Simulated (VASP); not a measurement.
# TiH (P6/mmm) in VASP: notebook

The runs below take TiH through relaxation of cell and atoms, single point, with PBE.

Program: VASP 6.6.1. These are calculated values, not measurements. Logs are shortened: lines on timing, memory, paths and dates and some standing lists are left out, and cuts for length are marked.

## 1. The cell of the first run

Symmetry: P6/mmm, No. 191, hexagonal system. The conventional cell has a = 2.886 Å, b = 2.886 Å, c = 3.509 Å, α = 90.00°, β = 90.00°, γ = 120.00°. Ti (site symmetry 6/mmm) has 2 H at 1.75 Å within 2.3 Å. Within 2.3 Å of H (site symmetry 6/mmm) lie 2 Ti at 1.75 Å.

The cell was generated, and may not be a known phase.

## 2. Relaxation of cell and atoms, PBE

File INCAR:

```
SYSTEM = TiH
PREC = Accurate ; ENCUT = 500
EDIFF = 1E-7 ; ISMEAR = 0
SIGMA = 0.1 ; LREAL = .False.
LASPH = .True. ; NELM = 120
ALGO = Normal ; ISIF = 3
LWAVE = .False. ; LCHARG = .False.
GGA = PE ; IBRION = 2
NSW = 90 ; EDIFFG = -0.04
GGA_COMPAT = .False. ; NELMIN = 4
```

File KPOINTS:

```
Automatic mesh
0
Gamma
  6 6 6
  0 0 0
```

File POSCAR:

```
TiH
1.0
    2.8860748999      0.0000000000      0.0000000000
   -1.4430374499      2.4994141805      0.0000000000
    0.0000000000      0.0000000000      3.5092548408
Ti H
1 1
Direct
    0.0000000000      0.0000000000      0.0000000000
    0.0000000000      0.0000000000      0.5000000000
```

Potentials or basis: VASP PAW PBE potentials, release 64 (Ti_sv, H).

Command:

```bash
$ cat potpaw_PBE.64/Ti_sv/POTCAR potpaw_PBE.64/H/POTCAR > POTCAR
$ mpirun -np 1 vasp_std > vasp.out
```

OUTCAR:

```text
SYSTEM = TiH
   PREC = Accurate
   ENCUT = 500
   EDIFF = 1E-7
   ISMEAR = 0
   LREAL = .False.
   LASPH = .True.
   NELM = 120
   ISIF = 3
   GGA = PE
   IBRION = 2
   NSW = 90
   EDIFFG = -0.04
   NELMIN = 4

 ion  position               nearest neighbor table
   1  0.000  0.000  0.000-   2 1.75   2 1.75
   2  0.000  0.000  0.500-   1 1.75   1 1.75

  LATTYP: Found a hexagonal cell.
 ALAT       =     2.8860748999
 C/A-ratio  =     1.2159264615

  Lattice vectors:

 A1 = (   2.8860748999,   0.0000000000,   0.0000000000)
 A2 = (  -1.4430374499,   2.4994141805,   0.0000000000)
 A3 = (   0.0000000000,   0.0000000000,   3.5092548408)

Analysis of symmetry for initial positions (statically):
=====================================================================
 Subroutine PRICEL returns:
 Original cell was already a primitive cell.

 Routine SETGRP: Setting up the symmetry group for a
 hexagonal supercell.

 Subroutine GETGRP returns: Found 24 space group operations
 (whereof 24 operations were pure point group operations)
 out of a pool of 24 trial point group operations.

The static configuration has the point symmetry D_6h.

Analysis of symmetry for dynamics (positions and initial velocities):
=====================================================================
 Subroutine PRICEL returns:
 Original cell was already a primitive cell.

 Routine SETGRP: Setting up the symmetry group for a
 hexagonal supercell.

 Subroutine GETGRP returns: Found 24 space group operations
 (whereof 24 operations were pure point group operations)
 out of a pool of 24 trial point group operations.

The dynamic configuration has the point symmetry D_6h.

 Subroutine INISYM returns: Found 24 space group operations
 (whereof 24 operations are pure point group operations),
 and found     1 'primitive' translations

----------------------------------------------------------------------------------------

                                     Primitive cell

  volume of cell :      25.3140

  direct lattice vectors                    reciprocal lattice vectors
     2.886074900  0.000000000  0.000000000     0.346491354  0.200046877  0.000000000
    -1.443037450  2.499414181  0.000000000     0.000000000  0.400093753  0.000000000
     0.000000000  0.000000000  3.509254841     0.000000000  0.000000000  0.284960781

  length of vectors
     2.886074900  2.886074900  3.509254841     0.400093753  0.400093753  0.284960781

  position of ions in fractional coordinates (direct lattice)
     0.000000000  0.000000000  0.000000000
     0.000000000  0.000000000  0.500000000

  ion indices of the primitive-cell ions
   primitive index   ion index
                 1           1
                 2           2

----------------------------------------------------------------------------------------

 KPOINTS: Automatic mesh

Automatic generation of k-mesh.
 Grid dimensions read from file:
 generate k-points for:    6    6    6

 Generating k-lattice:

  Cartesian coordinates                     Fractional coordinates (reciprocal lattice)
     0.057748559  0.033341146  0.000000000     0.166666667  0.000000000  0.000000000
     0.000000000  0.066682292  0.000000000     0.000000000  0.166666667  0.000000000
     0.000000000  0.000000000  0.047493463     0.000000000  0.000000000  0.166666667

  Length of vectors
     0.066682292  0.066682292  0.047493463

  Shift w.r.t. Gamma in fractional coordinates (k-lattice)
     0.000000000  0.000000000  0.000000000

 Subroutine IBZKPT returns following result:
 ===========================================

 Found     28 irreducible k-points:

 Following reciprocal coordinates:
            Coordinates               Weight
  0.000000  0.000000  0.000000      1.000000
  0.166667  0.000000  0.000000      6.000000
  0.333333 -0.000000  0.000000      6.000000
  0.500000 -0.000000  0.000000      3.000000
  0.166667  0.166667  0.000000      6.000000
  0.333333  0.166667  0.000000     12.000000
[... 16 lines left out ...]
  0.166667  0.000000  0.500000      6.000000
  0.333333 -0.000000  0.500000      6.000000
 [... further k-points ...]
   k-points           NKPTS =     28   k-points in BZ     NKDIM =     28   number of bands    NBANDS=     10
   number of dos      NEDOS =    301   number of ions     NIONS =      2
   total plane-waves  NPLWV =  16128
   dimension x,y,z NGX =    24 NGY =   24 NGZ =   28
   dimension x,y,z NGXF=    48 NGYF=   48 NGZF=   56
   ions per type =               1   1
   NGX,Y,Z   is equivalent  to a cutoff of  13.82, 13.82, 13.26 a.u.
   NGXF,Y,Z  is equivalent  to a cutoff of  27.65, 27.65, 26.53 a.u.
 SYSTEM =  TiH
   PREC   = accura    normal or accurate (medium, high low for compatibility)
   ISTART =      0    job   : 0-new  1-cont  2-samecut
   ICHARG =      2    charge: 1-file 2-atom 10-const
   ISPIN  =      1    spin polarized calculation?
   LNONCOLLINEAR =      F non collinear calculations
   LSORBIT =      F    spin-orbit coupling
   LASPH  =      T    aspherical Exc in radial PAW
   ENCUT  =  500.0 eV  36.75 Ry    6.06 a.u.   5.26  5.26  6.40*2*pi/ulx,y,z
   NELM   =    120;   NELMIN=  4; NELMDL= -5     # of ELM steps
   EDIFF  = 0.1E-06   stopping-criterion for ELM
   LREAL  =      F    real-space projection
   EDIFFG = -.4E-01   stopping-criterion for IOM
   NSW    =     90    number of steps for IOM
   IBRION =      2    ionic relax: 0-MD 1-quasi-New 2-CG
   NFREE  =      1    steps in history (QN), initial steepest desc. (CG)
   ISIF   =      3    stress and relaxation
   ISYM   =      2    0-nonsym 1-usesym 2-fastsym
   POTIM  = 0.5000    time-step for ionic-motion
   TEBEG  =    0.0;   TEEND  =   0.0 temperature during run
   PSTRESS=    0.0 pullay stress
   NELECT =      13.0000    total number of electrons
   NUPDOWN=      -1.0000    fix difference up-down
   EMIN   =  10.00;   EMAX   =-10.00  energy-range for DOS
   EFERMI =   0.00;   METHOD = LEGACY
   ISMEAR =     0;   SIGMA  =   0.10  broadening in eV -4-tet -1-fermi 0-gaus
   EFERMI_NEDOS =   21; number of points for ismear=-14 and -15
   IALGO  =     38    algorithm
   IMIX   =      4    mixing-type and parameters
     AMIX     =   0.40;   BMIX     =  1.00
     AMIX_MAG =   1.60;   BMIX_MAG =  1.00
  volume/ion in A,a.u.               =      12.66        85.41
  Fermi-wavevector in a.u.,A,eV,Ry     =   1.310999  2.477429 23.384584  1.718718
  Thomas-Fermi vector in A             =   2.441491
   LORBIT       =      0    0 simple, 1 ext, 2 COOP (PROOUT), +10 PAW based schemes
   GGA     = PE    functional components
   LHFCALC =     F    Hartree Fock is set to
   AEXX    =    0.0000 exact exchange contribution
   IVDW    =     0    specifies the selected vdW correction
   LEPSILON=     F    determine dielectric tensor
   LRPA    =     F    only Hartree local field effects (RPA)
 conjugate gradient relaxation of ions
 non-spin polarized calculation
 Gauss-broadening in eV      SIGMA  =   0.10
  energy-cutoff  :      500.00
  volume of cell :       25.31
 maximum number of plane-waves:       660
 NGX is ok and might be reduce to    24
   NGX = 11   NGY = 11   NGZ = 13

 number of electron      12.9999998 magnetization

 Free energy of the ion-electron system (eV)
  ---------------------------------------------------
  ext. energy  EPLUGINS =         0.00000000
  ---------------------------------------------------
  free energy    TOTEN  =       -10.25703009 eV

  energy without entropy =      -10.24634844  energy(sigma->0) =      -10.25168926

 E-fermi :   4.9541     XC(G=0): -10.1679

 val. band max:        4.9040021061   @ k =   0.1667   0.1667   0.1667
 cond. band min:       4.9878828524   @ k =   0.3333  -0.0000   0.3333
 fundamental gap:      0.0838807464
 Fermi energy:         4.9541098704

 k-point     1 :       0.0000    0.0000    0.0000
  band No.  band energies     occupation
      1     -51.8739      2.00000
      2     -28.0740      2.00000
      3     -27.8303      2.00000
      4     -27.8303      2.00000
      5      -2.1557      2.00000
      6       2.4214      2.00000
      7       5.9591      0.00000
      8       5.9591      0.00000
      9       7.7524      0.00000
     10       7.7524      0.00000

 k-point     2 :       0.1667    0.0000    0.0000
  band No.  band energies     occupation
      1     -51.8522      2.00000
      2     -28.0555      2.00000
      3     -27.9671      2.00000
      4     -27.8616      2.00000
      5      -1.6086      2.00000
      6       2.9200      2.00000
      7       5.4900      0.00000
      8       6.4828      0.00000
      9       6.9166      0.00000
     10       7.6440      0.00000

 k-point     3 :       0.3333   -0.0000    0.0000
  band No.  band energies     occupation
      1     -51.8085      2.00000
      2     -28.2344      2.00000
      3     -28.0182      2.00000
      4     -27.9235      2.00000
      5      -0.3276      2.00000
      6       3.5596      2.00000
      7       5.2966      0.00000
      8       5.8539      0.00000
      9       7.4343      0.00000
     10       7.7159      0.00000

 k-point     4 :       0.5000   -0.0000    0.0000
  band No.  band energies     occupation
      1     -51.7866      2.00000
      2     -28.3652      2.00000
      3     -27.9995      2.00000
      4     -27.9543      2.00000
      5       0.4776      2.00000
      6       3.4393      2.00000
      7       5.4520      0.00000
      8       5.8795      0.00000
      9       7.3327      0.00000
     10       8.4819      0.00000

 k-point     5 :       0.1667    0.1667    0.0000
  band No.  band energies     occupation
      1     -51.8195      2.00000
      2     -28.1426      2.00000
      3     -28.0275      2.00000
      4     -27.9347      2.00000
      5      -0.6803      2.00000
      6       3.7099      2.00000
      7       4.8583      1.82468
      8       6.1788      0.00000
      9       7.3489      0.00000
     10       7.5223      0.00000

 k-point     6 :       0.3333    0.1667    0.0000
  band No.  band energies     occupation
      1     -51.7866      2.00000
      2     -28.2970      2.00000
      3     -28.0255      2.00000
      4     -27.9995      2.00000
      5       0.4563      2.00000
      6       3.9557      2.00000
      7       5.1515      0.00524
      8       5.7071      0.00000
      9       6.9682      0.00000
     10       8.9072      0.00000
[... 183 lines left out ...]
 k-point    21 :       0.3333    0.3333    0.3333
  band No.  band energies     occupation
      1     -51.7716      2.00000
      2     -28.1987      2.00000
      3     -28.1987      2.00000
      4     -28.0561      2.00000
      5       2.7036      2.00000
      6       4.7777      1.98737
      7       4.7777      1.98737
      8       5.5174      0.00000
      9       5.5174      0.00000
     10       8.4847      0.00000

 k-point    22 :       0.0000    0.0000    0.5000
  band No.  band energies     occupation
      1     -51.8682      2.00000
      2     -28.1745      2.00000
      3     -27.8271      2.00000
      4     -27.8271      2.00000
      5       0.2517      2.00000
      6       1.9162      2.00000
      7       6.0272      0.00000
      8       6.0272      0.00000
      9       7.1730      0.00000
     10       7.4284      0.00000

 k-point    23 :       0.1667    0.0000    0.5000
  band No.  band energies     occupation
      1     -51.8466      2.00000
      2     -28.1531      2.00000
      3     -27.9628      2.00000
      4     -27.8582      2.00000
      5       0.6492      2.00000
      6       2.7312      2.00000
      7       5.6219      0.00000
      8       6.5474      0.00000
      9       6.7987      0.00000
     10       7.3034      0.00000

 k-point    24 :       0.3333   -0.0000    0.5000
  band No.  band energies     occupation
      1     -51.8031      2.00000
      2     -28.2279      2.00000
      3     -28.1102      2.00000
      4     -27.9198      2.00000
      5       1.7856      2.00000
      6       3.7402      2.00000
      7       5.3129      0.00000
      8       6.1447      0.00000
      9       6.9833      0.00000
     10       7.6505      0.00000

 [... further k-points ...]

------------------------ aborting loop because EDIFF is reached ----------------------------------------

  FORCE on cell =-STRESS in cart. coord.  units (eV):
  Direction    XX          YY          ZZ          XY          YZ          ZX
  --------------------------------------------------------------------------------------
  -------------------------------------------------------------------------------------
  Total       -0.0745933     -0.0745933      0.0413205     -0.0000000      0.0000000     -0.0000000
  in kB       -4.7211704     -4.7211704      2.6152636     -0.0000000      0.0000000     -0.0000000
  external PRESSURE =      -2.2756924 kB  Pullay stress =       0.0000000 kB

 VOLUME and BASIS-vectors are now :
 -----------------------------------------------------------------------------
  energy-cutoff  :      500.00
  volume of cell :       25.31
      direct lattice vectors                 reciprocal lattice vectors
     2.886074900  0.000000000  0.000000000     0.346491354  0.200046877  0.000000000
    -1.443037450  2.499414181  0.000000000     0.000000000  0.400093753  0.000000000
     0.000000000  0.000000000  3.509254841     0.000000000  0.000000000  0.284960781

 POSITION                                       TOTAL-FORCE (eV/Angst)
 -----------------------------------------------------------------------------------
      0.00000      0.00000      0.00000         0.000000      0.000000      0.000000
      0.00000      0.00000      1.75463         0.000000      0.000000      0.000000
 -----------------------------------------------------------------------------------
    total drift:                                0.000000      0.000000     -0.000000

  FREE ENERGIE OF THE ION-ELECTRON SYSTEM (eV)
  ---------------------------------------------------
  free  energy   TOTEN  =       -10.2570300887 eV

  energy  without entropy=      -10.2463484365  energy(sigma->0) =      -10.25168926

 reached required accuracy - stopping structural energy minimisation
```

It took 6.3 s on 1 thread of Intel Xeon 8481C, shared host; peak memory 0.14 GiB.

What came out:

```
Free energy             : -10.2570 eV
Pressure after relaxing : -0.2 GPa
Band gap on the k mesh  : zero (an odd number of electrons rules out a gap without spin polarisation)
```

Stress tensor (GPa, compression positive):
```
-0.47  0.00  0.00
 0.00 -0.47  0.00
 0.00  0.00  0.26
```

Final structure:
```xyz
2
Lattice="2.8861 0.0000 0.0000 -1.4430 2.4994 0.0000 0.0000 0.0000 3.5093" Properties=species:S:1:pos:R:3 pbc="T T T"
Ti    0.0000    0.0000    0.0000
H     0.0000    0.0000    1.7546
```

Caveat: the k points lie up to 0.42 Å⁻¹ apart in the final cell, too coarse for converged energies and pressures of a metal; an odd number of electrons without spin polarisation forces a metal; a magnetic or distorted state may lie lower.

## 3. Single point, PBE

File INCAR:

```
ALGO = Normal
EDIFF = 1E-6
ENCUT = 500
GGA = PE
GGA_COMPAT = False
ISIF = 2
ISMEAR = 0
LASPH = True
LCHARG = False
LREAL = False
LWAVE = False
NBANDS = 14
NELM = 120
PREC = Accurate
SIGMA = 0.1
```

File KPOINTS:

```
k-points
0
Gamma
  12 12 4
```

File POSCAR:

```
TiH
1.0
    2.8860748999      0.0000000000      0.0000000000
   -1.4430374499      2.4994141805      0.0000000000
    0.0000000000      0.0000000000      3.5092548408
Ti H
1 1
Direct
    0.0000000000      0.0000000000      0.3894013498
    0.0000000000      0.0000000000      0.8894019502
```

Potentials or basis: VASP PAW PBE potentials, release 64 (Ti_sv, H).

Command:

```bash
$ cat potpaw_PBE.64/Ti_sv/POTCAR potpaw_PBE.64/H/POTCAR > POTCAR
$ mpirun -np 1 vasp_std > vasp.out
```

OUTCAR:

```text
EDIFF = 1E-6
   ENCUT = 500
   GGA = PE
   ISIF = 2
   ISMEAR = 0
   LASPH = True
   LREAL = False
   NELM = 120
   PREC = Accurate

 ion  position               nearest neighbor table
   1  0.000  0.000  0.389-   2 1.75   2 1.75
   2  0.000  0.000  0.889-   1 1.75   1 1.75

  LATTYP: Found a hexagonal cell.
 ALAT       =     2.8860748999
 C/A-ratio  =     1.2159264615

  Lattice vectors:

 A1 = (   2.8860748999,   0.0000000000,   0.0000000000)
[... 596 lines left out ...]

------------------------ aborting loop because EDIFF is reached ----------------------------------------

  FORCE on cell =-STRESS in cart. coord.  units (eV):
  Direction    XX          YY          ZZ          XY          YZ          ZX
  --------------------------------------------------------------------------------------
  -------------------------------------------------------------------------------------
  Total       -0.0397528     -0.0397528     -0.0096481     -0.0000000      0.0000000      0.0000000
  in kB       -2.5160390     -2.5160390     -0.6106506     -0.0000000      0.0000000      0.0000000
  external PRESSURE =      -1.8809096 kB  Pullay stress =       0.0000000 kB

 VOLUME and BASIS-vectors are now :
 -----------------------------------------------------------------------------
  energy-cutoff  :      500.00
  volume of cell :       25.31
      direct lattice vectors                 reciprocal lattice vectors
     2.886074900  0.000000000  0.000000000     0.346491354  0.200046877  0.000000000
    -1.443037450  2.499414181  0.000000000     0.000000000  0.400093753  0.000000000
     0.000000000  0.000000000  3.509254841     0.000000000  0.000000000  0.284960781

 POSITION                                       TOTAL-FORCE (eV/Angst)
 -----------------------------------------------------------------------------------
      0.00000      0.00000      1.36651        -0.000000     -0.000000      0.000000
      0.00000      0.00000      3.12114         0.000000      0.000000     -0.000000
 -----------------------------------------------------------------------------------
    total drift:                               -0.000000     -0.000000      0.000156

  FREE ENERGIE OF THE ION-ELECTRON SYSTEM (eV)
  ---------------------------------------------------
  free  energy   TOTEN  =       -10.2603099548 eV

  energy  without entropy=      -10.2536111273  energy(sigma->0) =      -10.25696054
```

stdout:

```text
POSCAR found type information on POSCAR TiH
 POSCAR found :  2 types and       2 ions
 scaLAPACK will be used
 LDA part: xc-table for (Slater+PW92), standard interpolation
 POSCAR, INCAR and KPOINTS ok, starting setup
 FFT: planning ... GRIDC
 FFT: planning ... GRID_SOFT
 FFT: planning ... GRID
 WAVECAR not read
 entering main loop
```

It took 9 s on 1 thread of Intel Xeon (Emerald Rapids), shared host; peak memory 0.15 GiB.

Results:

```
Free energy            : -10.2603 eV
Pressure               : -0.2 GPa
Band gap on the k mesh : zero (an odd number of electrons rules out a gap without spin polarisation)
```

Caveat: the k points lie up to 0.45 Å⁻¹ apart, too coarse for converged energies and pressures of a metal; an odd number of electrons without spin polarisation forces a metal; a magnetic or distorted state may lie lower.

The gap in the log of VASP goes by the Fermi energy; the results here count the filled bands.